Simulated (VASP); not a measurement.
# MgF2 (sol) (Pa-3) in VASP: notebook

Runs on MgF2 (sol). Level: PBEsol. Tasks: single point.

Everything below comes from runs of VASP 6.6.1. Logs are shortened: lines on timing, memory, paths and dates and some standing lists are left out, and cuts for length are marked.

## (1) The cell of the first run

It takes space group Pa-3 (No. 205, cubic). Conventional cell: a = 4.955 Å, b = 4.955 Å, c = 4.955 Å, α = 90.00°, β = 90.00°, γ = 90.00°. Mg (site symmetry -3) has 6 F at 2.02 Å within 2.7 Å. Within 2.7 Å of F (site symmetry 3) lie 3 Mg at 2.02 Å and 6 F at 2.63 Å.

## (2) Single point, PBEsol

The input, INCAR:

```
ALGO     = Normal         # electronic algorithm
EDIFF    = 1E-6           # SCF threshold, eV
ENCUT    = 520            # plane-wave cutoff, eV
GGA      = PS             # functional
ISIF     = 2              # what is computed and relaxed
ISMEAR   = 0              # smearing method
LASPH    = T              # aspherical terms in the spheres
LCHARG   = F              # write CHGCAR
LREAL    = F              # projectors in reciprocal space
LWAVE    = F              # write WAVECAR
NBANDS   = 44             # bands
NELM     = 100            # most SCF steps
PREC     = Accurate       # precision mode
SIGMA    = 0.02           # smearing width, eV
```

The input, KPOINTS:

```
k-points
0
Gamma
  6 6 6
```

The input, POSCAR:

```
MgF2
1.0
    4.9547965381      0.0000000000      0.0000000000
    0.0000000000      4.9547965381      0.0000000000
    0.0000000000      0.0000000000      4.9547965381
Mg F
4 8
Direct
    0.0000000000      0.5000000000      0.5000000000
    0.5000000000      0.5000000000      0.0000000000
    0.5000000000      0.0000000000      0.5000000000
    0.0000000000      0.0000000000      0.0000000000
    0.3400769856      0.1599230144      0.8400769856
    0.1599230144      0.8400769856      0.3400769856
    0.8400769856      0.3400769856      0.1599230144
    0.6599230144      0.6599230144      0.6599230144
    0.3400769856      0.3400769856      0.3400769856
    0.1599230144      0.6599230144      0.8400769856
    0.8400769856      0.1599230144      0.6599230144
    0.6599230144      0.8400769856      0.1599230144
```

Potentials or basis: VASP PAW PBE potentials, release 64 (Mg, F).

The run is started by

```
$ cat potpaw_PBE.64/Mg/POTCAR potpaw_PBE.64/F/POTCAR > POTCAR
$ mpirun -np 1 vasp_std > vasp.out
```

OUTCAR:

```text
EDIFF = 1E-6
   ENCUT = 520
   GGA = PS
   ISIF = 2
   ISMEAR = 0
   LASPH = T
   LREAL = F
   NELM = 100
   PREC = Accurate

 ion  position               nearest neighbor table
   1  0.000  0.500  0.500-   6 2.02   7 2.02   8 2.02   9 2.02  10 2.02  11 2.02   2 3.50   3 3.50
                             4 3.50   2 3.50   4 3.50   3 3.50   4 3.50   4 3.50   2 3.50   3 3.50
   2  0.500  0.500  0.000-   5 2.02   7 2.02   8 2.02   9 2.02  10 2.02  12 2.02   1 3.50   3 3.50
                             4 3.50   1 3.50   3 3.50   3 3.50   4 3.50   3 3.50   1 3.50   4 3.50
   3  0.500  0.000  0.500-   5 2.02   6 2.02   8 2.02   9 2.02  11 2.02  12 2.02   1 3.50   2 3.50
                             4 3.50   2 3.50   4 3.50   1 3.50   2 3.50   2 3.50   1 3.50   4 3.50
   4  0.000  0.000  0.000-   5 2.02   6 2.02   7 2.02  10 2.02  11 2.02  12 2.02   1 3.50   2 3.50
                             3 3.50   1 3.50   3 3.50   1 3.50   2 3.50   1 3.50   2 3.50   3 3.50
   5  0.340  0.160  0.840-   2 2.02   3 2.02   4 2.02
   6  0.160  0.840  0.340-   1 2.02   3 2.02   4 2.02
   7  0.840  0.340  0.160-   1 2.02   2 2.02   4 2.02
   8  0.660  0.660  0.660-   1 2.02   2 2.02   3 2.02
   9  0.340  0.340  0.340-   1 2.02   2 2.02   3 2.02
  10  0.160  0.660  0.840-   1 2.02   2 2.02   4 2.02
  11  0.840  0.160  0.660-   1 2.02   3 2.02   4 2.02
  12  0.660  0.840  0.160-   2 2.02   3 2.02   4 2.02

  LATTYP: Found a simple cubic cell.
 ALAT       =     4.9547965381

  Lattice vectors:

 A1 = (   4.9547965381,   0.0000000000,   0.0000000000)
 A2 = (   0.0000000000,   4.9547965381,   0.0000000000)
 A3 = (   0.0000000000,   0.0000000000,   4.9547965381)

Analysis of symmetry for initial positions (statically):
=====================================================================
 Subroutine PRICEL returns:
 Original cell was already a primitive cell.

 Routine SETGRP: Setting up the symmetry group for a
 simple cubic supercell.

 Subroutine GETGRP returns: Found 24 space group operations
 (whereof  6 operations were pure point group operations)
 out of a pool of 48 trial point group operations.

The static configuration has the point symmetry S_6 .
 The point group associated with its full space group is T_h .

Analysis of symmetry for dynamics (positions and initial velocities):
=====================================================================
 Subroutine PRICEL returns:
 Original cell was already a primitive cell.

 Routine SETGRP: Setting up the symmetry group for a
 simple cubic supercell.

 Subroutine GETGRP returns: Found 24 space group operations
 (whereof  6 operations were pure point group operations)
 out of a pool of 48 trial point group operations.

The dynamic configuration has the point symmetry S_6 .
 The point group associated with its full space group is T_h .

 Subroutine INISYM returns: Found 24 space group operations
 (whereof  6 operations are pure point group operations),
 and found     1 'primitive' translations

----------------------------------------------------------------------------------------

                                     Primitive cell

  volume of cell :     121.6403

  direct lattice vectors                    reciprocal lattice vectors
     4.954796538  0.000000000  0.000000000     0.201824634  0.000000000  0.000000000
     0.000000000  4.954796538  0.000000000     0.000000000  0.201824634  0.000000000
     0.000000000  0.000000000  4.954796538     0.000000000  0.000000000  0.201824634

  length of vectors
     4.954796538  4.954796538  4.954796538     0.201824634  0.201824634  0.201824634

  position of ions in fractional coordinates (direct lattice)
     0.000000000  0.500000000  0.500000000
     0.500000000  0.500000000  0.000000000
     0.500000000  0.000000000  0.500000000
     0.000000000  0.000000000  0.000000000
     0.340076986  0.159923014  0.840076986
     0.159923014  0.840076986  0.340076986
     0.840076986  0.340076986  0.159923014
     0.659923014  0.659923014  0.659923014
     0.340076986  0.340076986  0.340076986
     0.159923014  0.659923014  0.840076986
     0.840076986  0.159923014  0.659923014
     0.659923014  0.840076986  0.159923014

  ion indices of the primitive-cell ions
   primitive index   ion index
                 1           1
                 2           2
                 3           3
                 4           4
                 5           5
                 6           6
                 7           7
                 8           8
                 9           9
                10          10
                11          11
                12          12

----------------------------------------------------------------------------------------

 KPOINTS: k-points

Automatic generation of k-mesh.
 Grid dimensions read from file:
 generate k-points for:    6    6    6

 Generating k-lattice:

  Cartesian coordinates                     Fractional coordinates (reciprocal lattice)
     0.033637439  0.000000000  0.000000000     0.166666667  0.000000000  0.000000000
     0.000000000  0.033637439  0.000000000     0.000000000  0.166666667  0.000000000
     0.000000000  0.000000000  0.033637439     0.000000000  0.000000000  0.166666667

  Length of vectors
     0.033637439  0.033637439  0.033637439

  Shift w.r.t. Gamma in fractional coordinates (k-lattice)
     0.000000000  0.000000000  0.000000000

 Subroutine IBZKPT returns following result:
 ===========================================

 Found     24 irreducible k-points:

 Following reciprocal coordinates:
            Coordinates               Weight
  0.000000  0.000000  0.000000      1.000000
  0.166667  0.000000  0.000000      6.000000
  0.333333  0.000000  0.000000      6.000000
  0.500000  0.000000  0.000000      3.000000
  0.166667  0.166667  0.000000     12.000000
  0.333333  0.166667  0.000000     12.000000
[... 16 lines left out ...]
  0.500000  0.500000  0.333333      6.000000
  0.500000  0.500000  0.500000      1.000000
   k-points           NKPTS =     24   k-points in BZ     NKDIM =     24   number of bands    NBANDS=     44
   number of dos      NEDOS =    301   number of ions     NIONS =     12
   total plane-waves  NPLWV =  64000
   dimension x,y,z NGX =    40 NGY =   40 NGZ =   40
   dimension x,y,z NGXF=    80 NGYF=   80 NGZF=   80
   ions per type =               4   8
   NGX,Y,Z   is equivalent  to a cutoff of  13.42, 13.42, 13.42 a.u.
   NGXF,Y,Z  is equivalent  to a cutoff of  26.84, 26.84, 26.84 a.u.
 SYSTEM =  unknown system
   PREC   = accura    normal or accurate (medium, high low for compatibility)
   ISTART =      0    job   : 0-new  1-cont  2-samecut
   ICHARG =      2    charge: 1-file 2-atom 10-const
   ISPIN  =      1    spin polarized calculation?
   LNONCOLLINEAR =      F non collinear calculations
   LSORBIT =      F    spin-orbit coupling
   LASPH  =      T    aspherical Exc in radial PAW
   ENCUT  =  520.0 eV  38.22 Ry    6.18 a.u.   9.21  9.21  9.21*2*pi/ulx,y,z
   NELM   =    100;   NELMIN=  2; NELMDL= -5     # of ELM steps
   EDIFF  = 0.1E-05   stopping-criterion for ELM
   LREAL  =      F    real-space projection
   EDIFFG = 0.1E-04   stopping-criterion for IOM
   NSW    =      0    number of steps for IOM
   IBRION =     -1    ionic relax: 0-MD 1-quasi-New 2-CG
   NFREE  =      0    steps in history (QN), initial steepest desc. (CG)
   ISIF   =      2    stress and relaxation
   ISYM   =      2    0-nonsym 1-usesym 2-fastsym
   POTIM  = 0.5000    time-step for ionic-motion
   TEBEG  =    0.0;   TEEND  =   0.0 temperature during run
   PSTRESS=    0.0 pullay stress
   NELECT =      64.0000    total number of electrons
   NUPDOWN=      -1.0000    fix difference up-down
   EMIN   =  10.00;   EMAX   =-10.00  energy-range for DOS
   EFERMI =   0.00;   METHOD = LEGACY
   ISMEAR =     0;   SIGMA  =   0.02  broadening in eV -4-tet -1-fermi 0-gaus
   EFERMI_NEDOS =   21; number of points for ismear=-14 and -15
   IALGO  =     38    algorithm
   IMIX   =      4    mixing-type and parameters
     AMIX     =   0.40;   BMIX     =  1.00
     AMIX_MAG =   1.60;   BMIX_MAG =  1.00
  volume/ion in A,a.u.               =      10.14        68.41
  Fermi-wavevector in a.u.,A,eV,Ry     =   1.321627  2.497513 23.765278  1.746699
  Thomas-Fermi vector in A             =   2.451367
   LORBIT       =      0    0 simple, 1 ext, 2 COOP (PROOUT), +10 PAW based schemes
   GGA     = PS    functional components
   LHFCALC =     F    Hartree Fock is set to
   AEXX    =    0.0000 exact exchange contribution
   IVDW    =     0    specifies the selected vdW correction
   LEPSILON=     F    determine dielectric tensor
   LRPA    =     F    only Hartree local field effects (RPA)
 non-spin polarized calculation
 Gauss-broadening in eV      SIGMA  =   0.02
  energy-cutoff  :      520.00
  volume of cell :      121.64
 maximum number of plane-waves:      3328
 NGX is ok and might be reduce to    40
   NGX = 19   NGY = 19   NGZ = 19

 number of electron      63.9999986 magnetization

 Free energy of the ion-electron system (eV)
  ---------------------------------------------------
  ext. energy  EPLUGINS =         0.00000000
  ---------------------------------------------------
  free energy    TOTEN  =       -64.54983234 eV

  energy without entropy =      -64.54983234  energy(sigma->0) =      -64.54983234

 E-fermi :  -0.4271     XC(G=0): -10.4736

 val. band max:       -0.5992350347   @ k =   0.0000   0.0000   0.0000
 cond. band min:       6.1810674315   @ k =   0.0000   0.0000   0.0000
 fundamental gap:      6.7803024661
 Fermi energy:        -0.4271327070

 k-point     1 :       0.0000    0.0000    0.0000
  band No.  band energies     occupation
      1     -21.3614      2.00000
      2     -20.5588      2.00000
      3     -20.5588      2.00000
      4     -20.5588      2.00000
      5     -20.3430      2.00000
      6     -20.3430      2.00000
[... 36 lines left out ...]
     43      14.4333      0.00000
     44      14.4333      0.00000
[... 1040 lines left out ...]
      4     -20.5578      2.00000
      5     -20.4866      2.00000
      6     -20.4866      2.00000
[... 36 lines left out ...]
     43      15.0497      0.00000
     44      15.0497      0.00000

------------------------ aborting loop because EDIFF is reached ----------------------------------------

  FORCE on cell =-STRESS in cart. coord.  units (eV):
  Direction    XX          YY          ZZ          XY          YZ          ZX
  --------------------------------------------------------------------------------------
  -------------------------------------------------------------------------------------
  Total       -0.7680866     -0.7680866     -0.7680866      0.0000000      0.0000000      0.0000000
  in kB      -10.1168035    -10.1168035    -10.1168035      0.0000000      0.0000000      0.0000000
  external PRESSURE =     -10.1168035 kB  Pullay stress =       0.0000000 kB

 VOLUME and BASIS-vectors are now :
 -----------------------------------------------------------------------------
  energy-cutoff  :      520.00
  volume of cell :      121.64
      direct lattice vectors                 reciprocal lattice vectors
     4.954796538  0.000000000  0.000000000     0.201824634  0.000000000  0.000000000
     0.000000000  4.954796538  0.000000000     0.000000000  0.201824634  0.000000000
     0.000000000  0.000000000  4.954796538     0.000000000  0.000000000  0.201824634

 POSITION                                       TOTAL-FORCE (eV/Angst)
 -----------------------------------------------------------------------------------
      0.00000      2.47740      2.47740        -0.000000     -0.000000     -0.000000
      2.47740      2.47740      0.00000        -0.000000     -0.000000     -0.000000
      2.47740      0.00000      2.47740        -0.000000     -0.000000     -0.000000
      0.00000      0.00000      0.00000        -0.000000     -0.000000     -0.000000
      1.68501      0.79239      4.16241        -0.001359      0.001359     -0.001359
      0.79239      4.16241      1.68501         0.001359     -0.001359     -0.001359
      4.16241      1.68501      0.79239        -0.001359     -0.001359      0.001359
      3.26978      3.26978      3.26978         0.001359      0.001359      0.001359
      1.68501      1.68501      1.68501        -0.001359     -0.001359     -0.001359
      0.79239      3.26978      4.16241         0.001359      0.001359     -0.001359
      4.16241      0.79239      3.26978        -0.001359      0.001359      0.001359
      3.26978      4.16241      0.79239         0.001359     -0.001359      0.001359
 -----------------------------------------------------------------------------------
    total drift:                               -0.000000      0.000000     -0.000000

  FREE ENERGIE OF THE ION-ELECTRON SYSTEM (eV)
  ---------------------------------------------------
  free  energy   TOTEN  =       -64.5498323409 eV

  energy  without entropy=      -64.5498323409  energy(sigma->0) =      -64.54983234
```

Run time: 92 s. Hardware: 1 thread of Intel Xeon Platinum 8375C at 2.90GHz (Ice Lake), shared host; peak memory 0.29 GiB.

Results:

* Free energy: -64.5498 eV
* Pressure: -1.0 GPa
* Band gap on the k mesh: 6.78 eV, direct

Forces in eV/Å, atoms in the order of the input:
```
Mg   0.000  0.000  0.000
Mg   0.000  0.000  0.000
Mg   0.000  0.000  0.000
Mg   0.000  0.000  0.000
F   -0.001  0.001 -0.001
F    0.001 -0.001 -0.001
F   -0.001 -0.001  0.001
F    0.001  0.001  0.001
F   -0.001 -0.001 -0.001
F    0.001  0.001 -0.001
F   -0.001  0.001  0.001
F    0.001 -0.001  0.001
```

Caveat: the PAW data sets were made with another functional, which shifts forces and pressure a little.

[end of part 1 of 2]
